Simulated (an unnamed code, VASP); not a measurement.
**Two plane-wave programs on CdS**

```
Cd S
1.0
     4.13480   -0.02067   -0.02067
    -2.08530    3.59118   -0.00757
    -0.03374   -0.03374    6.74900
Cd S
2 2
Cartesian
  -0.0119 2.3872 -0.0119
  2.0446 1.1664 3.3582
  -0.0249 2.3742 2.5864
  2.0316 1.1534 5.9566
```

Change from the starting cell: equal xy, yz and zx shear strains of -1 %, PAW files.

Alike in both runs: task electric field gradients; functional LDA; k mesh 8 × 8 × 4; occupations fermi-dirac, width 0.02 eV; no spin polarisation.

```csv
,VASP,unnamed code
version,VASP 6.6.1,unnamed code
potentials or method,"VASP PAW LDA potentials, release 64 (Cd, S)","PAW with the unnamed code's default frozen-core files, scalar-relativistic"
plane-wave cutoff (eV),400,420
valence electrons in the cell,36,52
```

The unnamed code gave:

```
gap on the k mesh at the Fermi level (eV)                     : 0.92
pressure (GPa)                                                : -2.7
traceless stress, the component that is largest in VASP (GPa) : -1.20
rms of the force components (eV/Å)                            : 0.145
size of Vzz on the site where it differs most (V/Å²)          : 31.1
```

Q: Which values does VASP return?

A: gap on the k mesh at the Fermi level (eV): 0.95; pressure (GPa): -2.7; traceless stress, the component that is largest in VASP (GPa): -1.27; rms of the force components (eV/Å): 0.151; size of Vzz on the site where it differs most (V/Å²): 36.1.

LDA's correlation is that of Perdew and Zunger in VASP and of Perdew and Wang (1992) in the unnamed code. Atom by atom the forces differ by 0.007 eV/Å (rms over components). VASP's potentials hold 36 valence electrons a cell and the unnamed code's 52, so a difference there can come from the potentials and not from the codes.

How long it took:

|  | VASP | unnamed code |
| --- | --- | --- |
| wall time | not given | 16 s |
| run on | 1 core | 1 thread |
| processor | virtual AMD Turin | Intel Xeon 6975P-C (Granite Rapids) |
| launch command | `mpirun -np 1 vasp_std > vasp.out` | `dft run input.yaml --threads 1 --pin off --max-ram 4096MiB --backend cpu --events-out ev --progress --plain --runs-dir out` |

Each time is that of a single run on a shared host, so it is rough. A time includes anything else that the run computed. The unnamed code was a development build.
